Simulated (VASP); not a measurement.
# Y (C2/c) in VASP: single point with PBE

Aim: the single point of Y with PBE.

Program: VASP 6.6.1. These are calculated values, not measurements. Logs are shortened: lines on timing, memory, paths and dates and some standing lists are left out, and cuts for length are marked.

**1. The cell of the first run**

The typed cell holds 2 atoms: a = 3.653 Å, b = 3.653 Å, c = 6.770 Å, α = 105.64°, β = 105.64°, γ = 120.00°.

**2. Single point, PBE**

The input, INCAR:

```
SYSTEM = Y
  PREC = Accurate
  ENCUT = 520
  EDIFF = 1E-7
  ISMEAR = -1
  SIGMA = 0.1
  LREAL = .FALSE.
  LASPH = .TRUE.
  NELM = 80
  ALGO = Normal
  ISIF = 2
  LWAVE = .FALSE.
  LCHARG = .TRUE.
  GGA = PE
  LELF = .TRUE.
  LVHAR = .TRUE.
  NBANDS = 18
```

The input, KPOINTS:

```
Automatic mesh
0
G
  19 19 9
  0 0 0
```

The input, POSCAR:

```
Y
1.0
   -2.4593241150      2.0141829530      1.7988992534
    2.0141829530     -2.4593241150      1.7988992534
    4.4161463985      4.4161463985     -2.6141761070
Y
2
Direct
    0.9583278795      0.0416721205      1.0000000000
    0.7916721205      0.2083278795      0.5000000000
```

Potentials or basis: VASP PAW PBE potentials, release 64 (Y_sv).

The run is started by

```
$ cat potpaw_PBE.64/Y_sv/POTCAR > POTCAR
$ mpirun -np 1 vasp_std > vasp.out
```

OUTCAR:

```text
SYSTEM = Y
   PREC = Accurate
   ENCUT = 520
   EDIFF = 1E-7
   ISMEAR = -1
   LREAL = .FALSE.
   LASPH = .TRUE.
   NELM = 80
   ISIF = 2
   GGA = PE

 ion  position               nearest neighbor table
   1  0.958  0.042  0.000-   2 3.55   2 3.55   2 3.55   2 3.55   2 3.55   2 3.55
   2  0.792  0.208  0.500-   1 3.55   1 3.55   1 3.55   1 3.55   1 3.55   1 3.55

  Warning from LATTYP: Got some problem with cell dimensions!
  Tried to take original basis but could not verify dimensions!
  LATTYP: Found a base centered monoclinic cell.
 ALAT       =     3.6524588162
 B/A-ratio  =     1.7321192888
 C/A-ratio  =     1.5609594311
 COS(beta)  =    -0.0001709300

  Lattice vectors:

 A1 = (   2.4593241150,  -2.0141829530,  -1.7988992534)
 A2 = (  -2.0141829530,   2.4593241150,  -1.7988992534)
 A3 = (   3.9710052365,   3.9710052365,   0.9836223998)

Analysis of symmetry for initial positions (statically):
=====================================================================
 Subroutine PRICEL returns:
 Original cell was already a primitive cell.

 Routine SETGRP: Setting up the symmetry group for a
 base centered monoclinic supercell.

 Subroutine GETGRP returns: Found  4 space group operations
 (whereof  2 operations were pure point group operations)
 out of a pool of  4 trial point group operations.

The static configuration has the point symmetry C_2 .
 The point group associated with its full space group is C_2h.

Analysis of symmetry for dynamics (positions and initial velocities):
=====================================================================
 Subroutine PRICEL returns:
 Original cell was already a primitive cell.

 Routine SETGRP: Setting up the symmetry group for a
 base centered monoclinic supercell.

 Subroutine GETGRP returns: Found  4 space group operations
 (whereof  2 operations were pure point group operations)
 out of a pool of  4 trial point group operations.

The dynamic configuration has the point symmetry C_2 .
 The point group associated with its full space group is C_2h.

 Subroutine INISYM returns: Found  4 space group operations
 (whereof  2 operations are pure point group operations),
 and found     1 'primitive' translations

----------------------------------------------------------------------------------------

                                     Primitive cell

  volume of cell :      65.8712

[... 84 lines left out ...]
   LSORBIT =      F    spin-orbit coupling
   LASPH  =      T    aspherical Exc in radial PAW
   ENCUT  =  520.0 eV  38.22 Ry    6.18 a.u.   6.79  6.79 12.59*2*pi/ulx,y,z
   NELM   =     80;   NELMIN=  2; NELMDL= -5     # of ELM steps
   EDIFF  = 0.1E-06   stopping-criterion for ELM
   LREAL  =      F    real-space projection
   EDIFFG = 0.1E-05   stopping-criterion for IOM
   NSW    =      0    number of steps for IOM
   IBRION =     -1    ionic relax: 0-MD 1-quasi-New 2-CG
   NFREE  =      0    steps in history (QN), initial steepest desc. (CG)
   ISIF   =      2    stress and relaxation
   ISYM   =      2    0-nonsym 1-usesym 2-fastsym
   POTIM  = 0.5000    time-step for ionic-motion
   TEBEG  =    0.0;   TEEND  =   0.0 temperature during run
   PSTRESS=    0.0 pullay stress
   NELECT =      22.0000    total number of electrons
   NUPDOWN=      -1.0000    fix difference up-down
   EMIN   =  10.00;   EMAX   =-10.00  energy-range for DOS
   EFERMI =   0.00;   METHOD = LEGACY
   ISMEAR =    -1;   SIGMA  =   0.10  broadening in eV -4-tet -1-fermi 0-gaus
   EFERMI_NEDOS =   21; number of points for ismear=-14 and -15
   IALGO  =     38    algorithm
   IMIX   =      4    mixing-type and parameters
     AMIX     =   0.40;   BMIX     =  1.00
     AMIX_MAG =   1.60;   BMIX_MAG =  1.00
  volume/ion in A,a.u.               =      32.94       222.26
  Fermi-wavevector in a.u.,A,eV,Ry     =   1.135840  2.146427 17.553327  1.290133
  Thomas-Fermi vector in A             =   2.272545
   LORBIT       =      0    0 simple, 1 ext, 2 COOP (PROOUT), +10 PAW based schemes
   GGA     = PE    functional components
   LHFCALC =     F    Hartree Fock is set to
   AEXX    =    0.0000 exact exchange contribution
   IVDW    =     0    specifies the selected vdW correction
   LEPSILON=     F    determine dielectric tensor
   LRPA    =     F    only Hartree local field effects (RPA)
 non-spin polarized calculation
  energy-cutoff  :      520.00
  volume of cell :       65.87
 maximum number of plane-waves:      1795
   NGX = 13   NGY = 13   NGZ = 25

 number of electron      22.0000001 magnetization

 Free energy of the ion-electron system (eV)
  ---------------------------------------------------
  ext. energy  EPLUGINS =         0.00000000
  ---------------------------------------------------
  free energy    TOTEN  =       -12.92920992 eV

  energy without entropy =      -12.80749404  energy(sigma->0) =      -12.86835198

 E-fermi :   2.9837     XC(G=0):  -9.4160

 val. band max:        2.9818586575   @ k =  -0.0526   0.3684   0.1111
 cond. band min:       2.9843271429   @ k =   0.3158   0.1053   0.4444
 fundamental gap:      0.0024684853
 Fermi energy:         2.9837253735

 k-point     1 :       0.0000    0.0000    0.0000
  band No.  band energies     occupation
      1     -39.7074      2.00000
      2     -39.6336      2.00000
      3     -19.9842      2.00000
      4     -19.5107      2.00000
      5     -19.5107      2.00000
      6     -19.4200      2.00000
[... 481 lines left out ...]
      5     -19.6258      2.00000
      6     -19.5547      2.00000
[... 10 lines left out ...]
     17       6.2578      0.00000
     18       6.5211      0.00000

 [... further k-points ...]

------------------------ aborting loop because EDIFF is reached ----------------------------------------

  FORCE on cell =-STRESS in cart. coord.  units (eV):
  Direction    XX          YY          ZZ          XY          YZ          ZX
  --------------------------------------------------------------------------------------
  -------------------------------------------------------------------------------------
  Total       -0.0392262     -0.0392262     -0.0429111      0.0044498     -0.0002579     -0.0002579
  in kB       -0.9540951     -0.9540951     -1.0437231      0.1082309     -0.0062740     -0.0062735
  external PRESSURE =      -0.9839711 kB  Pullay stress =       0.0000000 kB

 VOLUME and BASIS-vectors are now :
 -----------------------------------------------------------------------------
  energy-cutoff  :      520.00
  volume of cell :       65.87
      direct lattice vectors                 reciprocal lattice vectors
    -2.459324115  2.014182953  1.798899253    -0.023000898  0.200537365  0.299913624
     2.014182953 -2.459324115  1.798899253     0.200537365 -0.023000898  0.299913624
     4.416146398  4.416146398 -2.614176107     0.122168594  0.122168594  0.030230859

 POSITION                                       TOTAL-FORCE (eV/Angst)
 -----------------------------------------------------------------------------------
     -2.27290      1.82776      1.79890        -0.000099      0.000099     -0.000000
      0.68071      3.29030      0.49181         0.000099     -0.000099      0.000000
 -----------------------------------------------------------------------------------
    total drift:                                0.000000     -0.000000      0.000000

  FREE ENERGIE OF THE ION-ELECTRON SYSTEM (eV)
  ---------------------------------------------------
  free  energy   TOTEN  =       -12.9292099197 eV

  energy  without entropy=      -12.8074940375  energy(sigma->0) =      -12.86835198
```

OSZICAR:

```text
N       E                     dE             d eps       ncg     rms          rms(c)
DAV:   1     0.800692698087E+02    0.80069E+02   -0.10991E+04 30968   0.115E+03
DAV:   2    -0.696063980005E+01   -0.87030E+02   -0.85655E+02 38626   0.250E+02
DAV:   3    -0.131564403558E+02   -0.61958E+01   -0.61432E+01 53332   0.392E+01
DAV:   4    -0.133216969177E+02   -0.16526E+00   -0.16506E+00 38292   0.645E+00
DAV:   5    -0.133264953492E+02   -0.47984E-02   -0.47970E-02 44182   0.838E-01    0.329E+01
DAV:   6    -0.129957225490E+02    0.33077E+00   -0.42854E-01 34260   0.397E+00    0.204E+01
DAV:   7    -0.129407018936E+02    0.55021E-01   -0.84291E-01 40600   0.514E+00    0.182E+00
DAV:   8    -0.129301430967E+02    0.10559E-01   -0.16405E-01 38472   0.227E+00    0.131E+00
DAV:   9    -0.129291096630E+02    0.10334E-02   -0.40338E-03 43346   0.388E-01    0.429E-01
DAV:  10    -0.129292912480E+02   -0.18158E-03   -0.19649E-03 33524   0.389E-01    0.372E-01
DAV:  11    -0.129292148637E+02    0.76384E-04   -0.14303E-04 39182   0.102E-01    0.658E-02
DAV:  12    -0.129292078292E+02    0.70345E-05   -0.30515E-05 34300   0.464E-02    0.133E-02
DAV:  13    -0.129292097595E+02   -0.19303E-05   -0.38906E-06 37902   0.156E-02    0.318E-03
DAV:  14    -0.129292099043E+02   -0.14474E-06   -0.11344E-07 32814   0.250E-03    0.168E-04
DAV:  15    -0.129292099197E+02   -0.15429E-07   -0.14699E-08 19186   0.882E-04
   1 F= -.12929210E+02 E0= -.12868352E+02  d E =-.121716E+00
```

Run time: 13 min. Hardware: 1 thread of Oxide Virtual Turin-like, shared host; peak memory 0.92 GiB.

Results:

```
Free energy            : -12.9292 eV
Pressure               : -0.1 GPa
Band gap on the k mesh : zero (bands 11 and 12 overlap by 1.40 eV)
```

Levels at points of the mesh, in eV from the Fermi level:
```csv
k point,band 7,band 8,band 9,band 10,band 11,band 12,band 13,band 14,band 15,band 16
"(0.00, 0.00, 0.00)",-22.40,-22.37,-4.68,-1.84,0.91,1.74,1.74,2.08,2.36,2.36
```
